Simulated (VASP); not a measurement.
# Ti4Ru (P6/mmm) in VASP: single point with PBE

Aim: the single point of Ti4Ru with PBE.

Everything below comes from runs of VASP 6.6.1. Logs are shortened: lines on timing, memory, paths and dates and some standing lists are left out, and cuts for length are marked.

**1. The cell of the first run**

It takes space group P6/mmm (No. 191, hexagonal). Conventional cell: a = 5.425 Å, b = 5.425 Å, c = 4.318 Å, α = 90.00°, β = 90.00°, γ = 120.00°. Ti (site symmetry 6/mmm) has 2 Ru at 2.16 Å and 6 Ti at 2.71 Å within 2.9 Å. Within 3.6 Å of Ti (site symmetry mmm) lie 6 Ti at 2.71 Å and 4 Ru at 3.47 Å. Within 2.9 Å of Ru (site symmetry 6/mmm) lie 2 Ti at 2.16 Å.

The cell was generated, and may not be a known phase.

**2. Single point, PBE, collinear spin, ferromagnetic start**

INCAR reads:

```
SYSTEM = Ti4Ru
ALGO     = Normal         ! electronic algorithm
EDIFF    = 1E-6           ! SCF threshold, eV
ENCUT    = 500            ! plane-wave cutoff, eV
GGA      = PE             ! functional
GGA_COMPAT= .FALSE.      
ISIF     = 2              ! what is computed and relaxed
ISMEAR   = 0              ! smearing method
ISPIN    = 2              ! spin polarisation
LASPH    = .TRUE.         ! aspherical terms in the spheres
LCHARG   = .FALSE.        ! write CHGCAR
LMAXMIX  = 4              ! l up to which the mixer works
LORBIT   = 11             ! projections on sites
LREAL    = .FALSE.        ! projectors in reciprocal space
LWAVE    = .FALSE.        ! write WAVECAR
MAGMOM   = 1 1 1 1 1      ! initial moments
NBANDS   = 43             ! bands
NELM     = 200            ! most SCF steps
PREC     = Accurate       ! precision mode
SIGMA    = 0.1            ! smearing width, eV
```

KPOINTS reads:

```
k-points
0
G
  6 6 4
  0 0 0
```

POSCAR reads:

```
Ti4Ru
1.0
    5.4245826562      0.0000000000      0.0000000000
   -2.7122913281      4.6978263852      0.0000000000
    0.0000000000      0.0000000000      4.3176890272
Ti Ru
4 1
Direct
    0.0000000000      0.0000000000      0.5000000000
    0.5000000000      0.0000000000      0.5000000000
    0.0000000000      0.5000000000      0.5000000000
    0.5000000000      0.5000000000      0.5000000000
    0.0000000000      0.0000000000      0.0000000000
```

Potentials or basis: VASP PAW PBE potentials, release 64 (Ti_sv, Ru_pv).

On the command line:

```sh
$ cat potpaw_PBE.64/Ti_sv/POTCAR potpaw_PBE.64/Ru_pv/POTCAR > POTCAR
$ mpirun -np 1 vasp_std > vasp.out
```

OUTCAR:

```text
SYSTEM = Ti4Ru
   EDIFF = 1E-6
   ENCUT = 500
   GGA = PE
   ISIF = 2
   ISMEAR = 0
   ISPIN = 2
   LASPH = .TRUE.
   LORBIT = 11
   LREAL = .FALSE.
   NELM = 200
   PREC = Accurate

 ion  position               nearest neighbor table
   1  0.000  0.000  0.500-   5 2.16   5 2.16   2 2.71   2 2.71   4 2.71   3 2.71   3 2.71   4 2.71

   2  0.500  0.000  0.500-   1 2.71   1 2.71   4 2.71   4 2.71   3 2.71   3 2.71
   3  0.000  0.500  0.500-   4 2.71   4 2.71   1 2.71   1 2.71   2 2.71   2 2.71
   4  0.500  0.500  0.500-   3 2.71   3 2.71   1 2.71   2 2.71   2 2.71   1 2.71
   5  0.000  0.000  0.000-   1 2.16   1 2.16

  LATTYP: Found a hexagonal cell.
 ALAT       =     5.4245826562
 C/A-ratio  =     0.7959486104

  Lattice vectors:

 A1 = (   5.4245826562,   0.0000000000,   0.0000000000)
 A2 = (  -2.7122913281,   4.6978263852,   0.0000000000)
 A3 = (   0.0000000000,   0.0000000000,   4.3176890272)

Analysis of symmetry for initial positions (statically):
=====================================================================
 Subroutine PRICEL returns:
 Original cell was already a primitive cell.

 Routine SETGRP: Setting up the symmetry group for a
 hexagonal supercell.

 Subroutine GETGRP returns: Found 24 space group operations
 (whereof 24 operations were pure point group operations)
 out of a pool of 24 trial point group operations.

The static configuration has the point symmetry D_6h.

Analysis of symmetry for dynamics (positions and initial velocities):
=====================================================================
 Subroutine PRICEL returns:
 Original cell was already a primitive cell.

 Routine SETGRP: Setting up the symmetry group for a
 hexagonal supercell.

 Subroutine GETGRP returns: Found 24 space group operations
 (whereof 24 operations were pure point group operations)
 out of a pool of 24 trial point group operations.

The dynamic configuration has the point symmetry D_6h.

Analysis of structural, dynamic, and magnetic symmetry:
=====================================================================
 Subroutine PRICEL returns:
 Original cell was already a primitive cell.

 Routine SETGRP: Setting up the symmetry group for a
 hexagonal supercell.

 Subroutine GETGRP returns: Found 24 space group operations
 (whereof 24 operations were pure point group operations)
 out of a pool of 24 trial point group operations.

The overall configuration has the point symmetry D_6h.

 Subroutine INISYM returns: Found 24 space group operations
 (whereof 24 operations are pure point group operations),
 and found     1 'primitive' translations

----------------------------------------------------------------------------------------

                                     Primitive cell

  volume of cell :     110.0309

  direct lattice vectors                    reciprocal lattice vectors
     5.424582656  0.000000000  0.000000000     0.184345979  0.106432201  0.000000000
    -2.712291328  4.697826385  0.000000000     0.000000000  0.212864401  0.000000000
     0.000000000  0.000000000  4.317689027     0.000000000  0.000000000  0.231605378

  length of vectors
     5.424582656  5.424582656  4.317689027     0.212864401  0.212864401  0.231605378

  position of ions in fractional coordinates (direct lattice)
     0.000000000  0.000000000  0.500000000
     0.500000000  0.000000000  0.500000000
     0.000000000  0.500000000  0.500000000
     0.500000000  0.500000000  0.500000000
     0.000000000  0.000000000  0.000000000

  ion indices of the primitive-cell ions
   primitive index   ion index
                 1           1
                 2           2
                 3           3
                 4           4
                 5           5

----------------------------------------------------------------------------------------

 KPOINTS: k-points

Automatic generation of k-mesh.
 Grid dimensions read from file:
 generate k-points for:    6    6    4

 Generating k-lattice:

  Cartesian coordinates                     Fractional coordinates (reciprocal lattice)
     0.030724330  0.017738700  0.000000000     0.166666667 -0.000000000  0.000000000
     0.000000000  0.035477400  0.000000000     0.000000000  0.166666667  0.000000000
     0.000000000  0.000000000  0.057901345     0.000000000  0.000000000  0.250000000

  Length of vectors
     0.035477400  0.035477400  0.057901345

  Shift w.r.t. Gamma in fractional coordinates (k-lattice)
     0.000000000  0.000000000  0.000000000

 Subroutine IBZKPT returns following result:
 ===========================================

 Found     21 irreducible k-points:

 Following reciprocal coordinates:
            Coordinates               Weight
  0.000000  0.000000  0.000000      1.000000
  0.166667  0.000000  0.000000      6.000000
  0.333333  0.000000  0.000000      6.000000
  0.500000  0.000000  0.000000      3.000000
  0.166667  0.166667  0.000000      6.000000
  0.333333  0.166667  0.000000     12.000000
[... 13 lines left out ...]
  0.333333  0.166667  0.500000     12.000000
  0.333333  0.333333  0.500000      2.000000
   k-points           NKPTS =     21   k-points in BZ     NKDIM =     21   number of bands    NBANDS=     43
   number of dos      NEDOS =    301   number of ions     NIONS =      5
   total plane-waves  NPLWV =  51200
   dimension x,y,z NGX =    40 NGY =   40 NGZ =   32
   dimension x,y,z NGXF=    80 NGYF=   80 NGZF=   64
   ions per type =               4   1
   NGX,Y,Z   is equivalent  to a cutoff of  12.26, 12.26, 12.32 a.u.
   NGXF,Y,Z  is equivalent  to a cutoff of  24.52, 24.52, 24.64 a.u.
 SYSTEM =  Ti4Ru
   PREC   = accura    normal or accurate (medium, high low for compatibility)
   ISTART =      0    job   : 0-new  1-cont  2-samecut
   ICHARG =      2    charge: 1-file 2-atom 10-const
   ISPIN  =      2    spin polarized calculation?
   LNONCOLLINEAR =      F non collinear calculations
   LSORBIT =      F    spin-orbit coupling
   LASPH  =      T    aspherical Exc in radial PAW
   ENCUT  =  500.0 eV  36.75 Ry    6.06 a.u.   9.89  9.89  7.87*2*pi/ulx,y,z
   NELM   =    200;   NELMIN=  2; NELMDL= -5     # of ELM steps
   EDIFF  = 0.1E-05   stopping-criterion for ELM
   LREAL  =      F    real-space projection
   EDIFFG = 0.1E-04   stopping-criterion for IOM
   NSW    =      0    number of steps for IOM
   IBRION =     -1    ionic relax: 0-MD 1-quasi-New 2-CG
   NFREE  =      0    steps in history (QN), initial steepest desc. (CG)
   ISIF   =      2    stress and relaxation
   ISYM   =      2    0-nonsym 1-usesym 2-fastsym
   POTIM  = 0.5000    time-step for ionic-motion
   TEBEG  =    0.0;   TEEND  =   0.0 temperature during run
   PSTRESS=    0.0 pullay stress
   NELECT =      62.0000    total number of electrons
   NUPDOWN=      -1.0000    fix difference up-down
   EMIN   =  10.00;   EMAX   =-10.00  energy-range for DOS
   EFERMI =   0.00;   METHOD = LEGACY
   ISMEAR =     0;   SIGMA  =   0.10  broadening in eV -4-tet -1-fermi 0-gaus
   EFERMI_NEDOS =   21; number of points for ismear=-14 and -15
   IALGO  =     38    algorithm
   IMIX   =      4    mixing-type and parameters
     AMIX     =   0.40;   BMIX     =  1.00
     AMIX_MAG =   1.60;   BMIX_MAG =  1.00
  volume/ion in A,a.u.               =      22.01       148.51
  Fermi-wavevector in a.u.,A,eV,Ry     =   1.352178  2.555246 24.876690  1.828385
  Thomas-Fermi vector in A             =   2.479538
   LORBIT       =     11    0 simple, 1 ext, 2 COOP (PROOUT), +10 PAW based schemes
   GGA     = PE    functional components
   LHFCALC =     F    Hartree Fock is set to
   AEXX    =    0.0000 exact exchange contribution
   IVDW    =     0    specifies the selected vdW correction
   LEPSILON=     F    determine dielectric tensor
   LRPA    =     F    only Hartree local field effects (RPA)
 spin polarized calculation
 Gauss-broadening in eV      SIGMA  =   0.10
  energy-cutoff  :      500.00
  volume of cell :      110.03
 maximum number of plane-waves:      2838
 NGX is ok and might be reduce to    40

 number of electron      61.9999984 magnetization       0.0012267

 Free energy of the ion-electron system (eV)
  ---------------------------------------------------
  ext. energy  EPLUGINS =         0.00000000
  ---------------------------------------------------
  free energy    TOTEN  =       -35.24264348 eV

  energy without entropy =      -35.20041533  energy(sigma->0) =      -35.22152940

 E-fermi :   5.6405     XC(G=0): -10.2384

 val. band max:        5.6324380166   @ k =   0.3333   0.3333   0.2500
 cond. band min:       5.6464911924   @ k =   0.1667   0.1667   0.2500
 fundamental gap:      0.0140531758
 Fermi energy:         5.6405290970

 spin component 1

 k-point     1 :       0.0000    0.0000    0.0000
  band No.  band energies     occupation
      1     -51.2516      1.00000
      2     -51.1113      1.00000
      3     -51.1113      1.00000
      4     -50.4622      1.00000
      5     -36.9805      1.00000
      6     -36.1929      1.00000
[... 955 lines left out ...]
     42       8.0224      0.00000
     43       8.0225      0.00000
 Fermi energy:         5.6405290970

 spin component 2

 k-point     1 :       0.0000    0.0000    0.0000
  band No.  band energies     occupation
      1     -51.2513      1.00000
      2     -51.1110      1.00000
      3     -51.1110      1.00000
      4     -50.4622      1.00000
      5     -36.9805      1.00000
      6     -36.1928      1.00000
[... 955 lines left out ...]
     42       8.0226      0.00000
     43       8.0226      0.00000

------------------------ aborting loop because EDIFF is reached ----------------------------------------

  FORCE on cell =-STRESS in cart. coord.  units (eV):
  Direction    XX          YY          ZZ          XY          YZ          ZX
  --------------------------------------------------------------------------------------
  -------------------------------------------------------------------------------------
  Total       -0.4171803     -0.4171803      0.2950703      0.0000000      0.0000000      0.0000000
  in kB       -6.0746292     -6.0746292      4.2965658      0.0000000      0.0000000      0.0000000
  external PRESSURE =      -2.6175642 kB  Pullay stress =       0.0000000 kB

 VOLUME and BASIS-vectors are now :
 -----------------------------------------------------------------------------
  energy-cutoff  :      500.00
  volume of cell :      110.03
      direct lattice vectors                 reciprocal lattice vectors
     5.424582656  0.000000000  0.000000000     0.184345979  0.106432201  0.000000000
    -2.712291328  4.697826385  0.000000000     0.000000000  0.212864401  0.000000000
     0.000000000  0.000000000  4.317689027     0.000000000  0.000000000  0.231605378

 POSITION                                       TOTAL-FORCE (eV/Angst)
 -----------------------------------------------------------------------------------
      0.00000      0.00000      2.15884        -0.000000      0.000000      0.000000
      2.71229      0.00000      2.15884         0.000000      0.000000      0.000000
     -1.35615      2.34891      2.15884        -0.000000      0.000000      0.000000
      1.35615      2.34891      2.15884        -0.000000      0.000000      0.000000
      0.00000      0.00000      0.00000        -0.000000      0.000000      0.000000
 -----------------------------------------------------------------------------------
    total drift:                               -0.000000      0.000000     -0.000000

  FREE ENERGIE OF THE ION-ELECTRON SYSTEM (eV)
  ---------------------------------------------------
  free  energy   TOTEN  =       -35.2426434772 eV

  energy  without entropy=      -35.2004153267  energy(sigma->0) =      -35.22152940

 total charge

# of ion       s       p       d       tot
------------------------------------------
    1        2.324   6.204   2.254  10.782
    2        2.235   6.053   1.962  10.250
    3        2.235   6.053   1.962  10.250
    4        2.235   6.053   1.962  10.250
    5        0.324   6.115   6.251  12.691
--------------------------------------------------
tot          9.353  30.478  14.391  54.223

 magnetization (x)

# of ion       s       p       d       tot
------------------------------------------
    1       -0.000   0.000  -0.000  -0.000
    2        0.000   0.000   0.000   0.000
    3        0.000   0.000   0.000   0.000
    4        0.000   0.000   0.000   0.000
    5       -0.000  -0.000   0.000   0.000
--------------------------------------------------
tot          0.000   0.000   0.001   0.001
```

It took 6.1 min on 1 thread of Oxide Virtual Turin-like, shared host; peak memory 0.3 GiB.

Results:

```yaml
Free_energy: -35.2426 eV
Pressure: -0.3 GPa
Band_gap_on_the_k_mesh: zero (filled and empty bands overlap)
Net_moment: 0.00 μB per cell
Valence_electrons_inside_the_program's_atomic_spheres: Ti 10.78, 10.25 (each value once); Ru 12.69
```

Stress tensor (GPa, compression positive):
```
-0.61  0.00  0.00
 0.00 -0.61  0.00
 0.00  0.00  0.43
```

Levels at points of the mesh, in eV from the Fermi level:
Spin up:
| k point | band 27 | band 28 | band 29 | band 30 | band 31 | band 32 | band 33 | band 34 | band 35 | band 36 |
| --- | --- | --- | --- | --- | --- | --- | --- | --- | --- | --- |
| (0.00, 0.00, 0.00) | -1.09 | -0.56 | -0.43 | -0.43 | 1.09 | 1.09 | 1.15 | 1.15 | 1.70 | 1.70 |
| (0.50, 0.00, 0.00) | -0.60 | -0.48 | -0.43 | -0.20 | -0.11 | 0.26 | 0.32 | 0.49 | 0.54 | 1.03 |
| (0.00, 0.00, 0.50) | -1.37 | -1.37 | -1.06 | -0.83 | -0.83 | -0.31 | 0.94 | 1.12 | 1.12 | 2.22 |
| (0.50, 0.00, 0.50) | -0.96 | -0.90 | -0.45 | -0.39 | -0.19 | 0.21 | 0.24 | 0.46 | 0.88 | 1.02 |
Spin down:
| k point | band 29 | band 30 | band 31 | band 32 | band 33 | band 34 |
| --- | --- | --- | --- | --- | --- | --- |
| (0.00, 0.00, 0.00) | -0.43 | -0.43 | 1.09 | 1.09 | 1.15 | 1.15 |
| (0.50, 0.00, 0.00) | -0.43 | -0.20 | -0.11 | 0.26 | 0.32 | 0.49 |
| (0.00, 0.00, 0.50) | -1.06 | -0.83 | -0.83 | -0.31 | 0.94 | 1.12 |
| (0.50, 0.00, 0.50) | -0.45 | -0.39 | -0.19 | 0.21 | 0.24 | 0.46 |

Caveat: the k points lie up to 0.36 Å⁻¹ apart, too coarse for converged energies and pressures of a metal.
